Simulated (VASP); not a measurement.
# NaCl (Fm-3m) in VASP: a series of runs

NaCl is run at these levels: r2SCAN; tasks: relaxation of the atoms.

Program: VASP 6.6.1. These are calculated values, not measurements. Logs are shortened: lines on timing, memory, paths and dates and some standing lists are left out, and cuts for length are marked.

### 1 The cell of the first run

Symmetry: Fm-3m, No. 225, cubic system. Conventional cell: a = 5.570 Å, b = 5.570 Å, c = 5.570 Å, α = 90.00°, β = 90.00°, γ = 90.00°. Na (site symmetry m-3m) has 6 Cl at 2.78 Å within 3.7 Å. Cl (site symmetry m-3m) has 6 Na at 2.78 Å within 3.7 Å.

### 2 Relaxation of the atoms, r2SCAN

POSCAR

```
NaCl
1.0
    0.0000000000      2.7849690700      2.7849690700
    2.7849690700      0.0000000000      2.7849690700
    2.7849690700      2.7849690700      0.0000000000
Na Cl
1 1
Direct
    0.0000000000      0.0000000000      0.0000000000
    0.5000000000      0.5000000000      0.5000000000
```

INCAR.step1

```
SYSTEM = NaCl
  PREC = Accurate
  ENCUT = 520
  ISMEAR = -1
  SIGMA = 0.02
  LREAL = .FALSE.
  LASPH = .TRUE.
  NELM = 80
  GGA = PE
  ALGO = Normal
  EDIFF = 1E-4
  LWAVE = .TRUE.
  LCHARG = .FALSE.
```

INCAR.step2

```
SYSTEM = NaCl
  PREC = Accurate
  ENCUT = 520
  EDIFF = 1E-6
  ISMEAR = -1
  SIGMA = 0.02
  LREAL = .FALSE.
  LASPH = .TRUE.
  NELM = 80
  ALGO = Normal
  ISIF = 2
  LWAVE = .FALSE.
  LCHARG = .FALSE.
  METAGGA = R2SCAN
  LMIXTAU = .TRUE.
  IBRION = 2
  NSW = 50
  EDIFFG = -0.01
  ISTART = 1
```

KPOINTS

```
regular mesh
0
G
  10 10 10
  0 0 0
```

Potentials or basis: VASP PAW PBE potentials, release 64 (Na_pv, Cl).

Run with:

```sh
cat potpaw_PBE.64/Na_pv/POTCAR potpaw_PBE.64/Cl/POTCAR > POTCAR
cp INCAR.step1 INCAR
mpirun -np 1 vasp_std > vasp.out
cp INCAR.step2 INCAR
mpirun -np 1 vasp_std > vasp.out
```

OUTCAR:

```text
SYSTEM = NaCl
   PREC = Accurate
   ENCUT = 520
   EDIFF = 1E-6
   ISMEAR = -1
   LREAL = .FALSE.
   LASPH = .TRUE.
   NELM = 80
   ISIF = 2
   METAGGA = R2SCAN
   IBRION = 2
   NSW = 50
   EDIFFG = -0.01
   ISTART = 1

 ion  position               nearest neighbor table
   1  0.000  0.000  0.000-
   2  0.500  0.500  0.500-

  LATTYP: Found a face centered cubic cell.
 ALAT       =     5.5699381400

  Lattice vectors:

 A1 = (   0.0000000000,   2.7849690700,   2.7849690700)
 A2 = (   2.7849690700,   0.0000000000,   2.7849690700)
 A3 = (   2.7849690700,   2.7849690700,   0.0000000000)

Analysis of symmetry for initial positions (statically):
=====================================================================
 Subroutine PRICEL returns:
 Original cell was already a primitive cell.

 Routine SETGRP: Setting up the symmetry group for a
 face centered cubic supercell.

 Subroutine GETGRP returns: Found 48 space group operations
 (whereof 48 operations were pure point group operations)
 out of a pool of 48 trial point group operations.

The static configuration has the point symmetry O_h .

Analysis of symmetry for dynamics (positions and initial velocities):
=====================================================================
 Subroutine PRICEL returns:
 Original cell was already a primitive cell.

 Routine SETGRP: Setting up the symmetry group for a
 face centered cubic supercell.

 Subroutine GETGRP returns: Found 48 space group operations
 (whereof 48 operations were pure point group operations)
 out of a pool of 48 trial point group operations.

The dynamic configuration has the point symmetry O_h .

 Subroutine INISYM returns: Found 48 space group operations
 (whereof 48 operations are pure point group operations),
 and found     1 'primitive' translations

----------------------------------------------------------------------------------------

                                     Primitive cell

  volume of cell :      43.2007

  direct lattice vectors                    reciprocal lattice vectors
     0.000000000  2.784969070  2.784969070    -0.179535208  0.179535208  0.179535208
     2.784969070  0.000000000  2.784969070     0.179535208 -0.179535208  0.179535208
     2.784969070  2.784969070  0.000000000     0.179535208  0.179535208 -0.179535208

  length of vectors
     3.938541030  3.938541030  3.938541030     0.310964101  0.310964101  0.310964101

  position of ions in fractional coordinates (direct lattice)
[... 89 lines left out ...]
   PSTRESS=    0.0 pullay stress
   NELECT =      14.0000    total number of electrons
   NUPDOWN=      -1.0000    fix difference up-down
   EMIN   =  10.00;   EMAX   =-10.00  energy-range for DOS
   EFERMI =   0.00;   METHOD = LEGACY
   ISMEAR =    -1;   SIGMA  =   0.02  broadening in eV -4-tet -1-fermi 0-gaus
   EFERMI_NEDOS =   21; number of points for ismear=-14 and -15
   IALGO  =     38    algorithm
   IMIX   =      4    mixing-type and parameters
     AMIX     =   0.40;   BMIX     =  1.00
     AMIX_MAG =   1.60;   BMIX_MAG =  1.00
  volume/ion in A,a.u.               =      21.60       145.77
  Fermi-wavevector in a.u.,A,eV,Ry     =   1.124485  2.124969 17.204122  1.264467
  Thomas-Fermi vector in A             =   2.261157
   LORBIT       =      0    0 simple, 1 ext, 2 COOP (PROOUT), +10 PAW based schemes
   METAGGA = R2SCAN    functional components
   LHFCALC =     F    Hartree Fock is set to
   AEXX    =    0.0000 exact exchange contribution
   IVDW    =     0    specifies the selected vdW correction
   LEPSILON=     F    determine dielectric tensor
   LRPA    =     F    only Hartree local field effects (RPA)
 conjugate gradient relaxation of ions
 non-spin polarized calculation
  energy-cutoff  :      520.00
  volume of cell :       43.20
 maximum number of plane-waves:      1211
 NGX is ok and might be reduce to    30

 number of electron      14.0000009 magnetization

 Free energy of the ion-electron system (eV)
  ---------------------------------------------------
  ext. energy  EPLUGINS =         0.00000000
  ---------------------------------------------------
  free energy    TOTEN  =       -13.78934524 eV

  energy without entropy =      -13.78934524  energy(sigma->0) =      -13.78934524

 E-fermi :  -0.5039     XC(G=0):  -8.8210

 val. band max:       -0.9433473158   @ k =   0.0000   0.0000   0.0000
 cond. band min:       5.1367184854   @ k =   0.0000   0.0000   0.0000
 fundamental gap:      6.0800658012
 Fermi energy:        -0.5039478071

 k-point     1 :       0.0000    0.0000    0.0000
  band No.  band energies     occupation
      1     -22.3957      2.00000
      2     -22.3953      2.00000
      3     -22.3953      2.00000
      4     -14.2543      2.00000
      5      -0.9434      2.00000
      6      -0.9433      2.00000
      7      -0.9433      2.00000
      8       5.1367      0.00000
      9      10.8509      0.00000
     10      10.8509      0.00000
     11      10.8509      0.00000
[... 309 lines left out ...]
 k-point    24 :       0.4000    0.3000    0.0000
  band No.  band energies     occupation
      1     -22.4157      2.00000
      2     -22.4028      2.00000
      3     -22.4023      2.00000
      4     -13.8943      2.00000
      5      -2.5023      2.00000
      6      -1.5379      2.00000
      7      -1.4562      2.00000
      8       7.8836      0.00000
      9       8.2504      0.00000
     10      10.5089      0.00000
     11      13.1556      0.00000

 [... further k-points ...]

------------------------ aborting loop because EDIFF is reached ----------------------------------------

  FORCE on cell =-STRESS in cart. coord.  units (eV):
  Direction    XX          YY          ZZ          XY          YZ          ZX
  --------------------------------------------------------------------------------------
  -------------------------------------------------------------------------------------
  Total        0.1130559      0.1130559      0.1130559      0.0000000      0.0000000      0.0000000
  in kB        4.1928838      4.1928838      4.1928838      0.0000000      0.0000000      0.0000000
  external PRESSURE =       4.1928838 kB  Pullay stress =       0.0000000 kB

 VOLUME and BASIS-vectors are now :
 -----------------------------------------------------------------------------
  energy-cutoff  :      520.00
  volume of cell :       43.20
      direct lattice vectors                 reciprocal lattice vectors
     0.000000000  2.784969070  2.784969070    -0.179535208  0.179535208  0.179535208
     2.784969070  0.000000000  2.784969070     0.179535208 -0.179535208  0.179535208
     2.784969070  2.784969070  0.000000000     0.179535208  0.179535208 -0.179535208

 POSITION                                       TOTAL-FORCE (eV/Angst)
 -----------------------------------------------------------------------------------
      0.00000      0.00000      0.00000         0.000000     -0.000000      0.000000
      2.78497      2.78497      2.78497        -0.000000      0.000000      0.000000
 -----------------------------------------------------------------------------------
    total drift:                               -0.000000      0.000000      0.000000

  FREE ENERGIE OF THE ION-ELECTRON SYSTEM (eV)
  ---------------------------------------------------
  free  energy   TOTEN  =       -13.7893452441 eV

  energy  without entropy=      -13.7893452441  energy(sigma->0) =      -13.78934524

 reached required accuracy - stopping structural energy minimisation
```

OUTCAR.step1:

```text
SYSTEM = NaCl
   PREC = Accurate
   ENCUT = 520
   ISMEAR = -1
   LREAL = .FALSE.
   LASPH = .TRUE.
[... 557 lines left out ...]
      0.00000      0.00000      0.00000         0.000000     -0.000000     -0.000000
      2.78497      2.78497      2.78497        -0.000000      0.000000      0.000000
 -----------------------------------------------------------------------------------
    total drift:                               -0.000000      0.000000      0.000000

  FREE ENERGIE OF THE ION-ELECTRON SYSTEM (eV)
  ---------------------------------------------------
  free  energy   TOTEN  =        -6.7611269183 eV

  energy  without entropy=       -6.7611269183  energy(sigma->0) =       -6.76112692
```

OSZICAR.step1:

```text
N       E                     dE             d eps       ncg     rms          rms(c)
DAV:   1     0.966112248952E+02    0.96611E+02   -0.75513E+03  1040   0.129E+03
DAV:   2     0.882069969153E+00   -0.95729E+02   -0.89044E+02  1186   0.289E+02
DAV:   3    -0.679400741220E+01   -0.76761E+01   -0.76276E+01  1232   0.803E+01
DAV:   4    -0.694914462991E+01   -0.15514E+00   -0.15498E+00  1168   0.127E+01
DAV:   5    -0.695287347887E+01   -0.37288E-02   -0.37285E-02  1336   0.192E+00    0.216E+00
DAV:   6    -0.676741547076E+01    0.18546E+00   -0.36908E-01  1202   0.419E+00    0.164E+00
DAV:   7    -0.675578748581E+01    0.11628E-01   -0.90976E-02  1261   0.209E+00    0.109E+00
DAV:   8    -0.676118690758E+01   -0.53994E-02   -0.92069E-03  1091   0.105E+00    0.245E-01
DAV:   9    -0.676112691828E+01    0.59989E-04   -0.18796E-04  1260   0.138E-01
   1 F= -.67611269E+01 E0= -.67611269E+01  d E =-.636489E-12
```

Run time: 2.4 min. Hardware: 1 thread of Intel Xeon 8481C, shared host; peak memory 0.17 GiB.

Results:

- Free energy: -13.7893 eV
- Pressure after relaxing: 0.4 GPa
- Band gap on the k mesh: 6.08 eV

Final structure:
```
CELL_PARAMETERS angstrom
0.00000 2.78497 2.78497
2.78497 0.00000 2.78497
2.78497 2.78497 0.00000
ATOMIC_POSITIONS crystal
Na 0.00000 0.00000 0.00000
Cl 0.50000 0.50000 0.50000
```

Caveat: the relaxation stopped at its first step, so nothing moved; the PAW data sets were made with another functional, which shifts forces and pressure a little. r2SCAN opens gaps a little over a GGA but as a rule still falls short of measured ones.

(Part 1 of 2 ends here.)
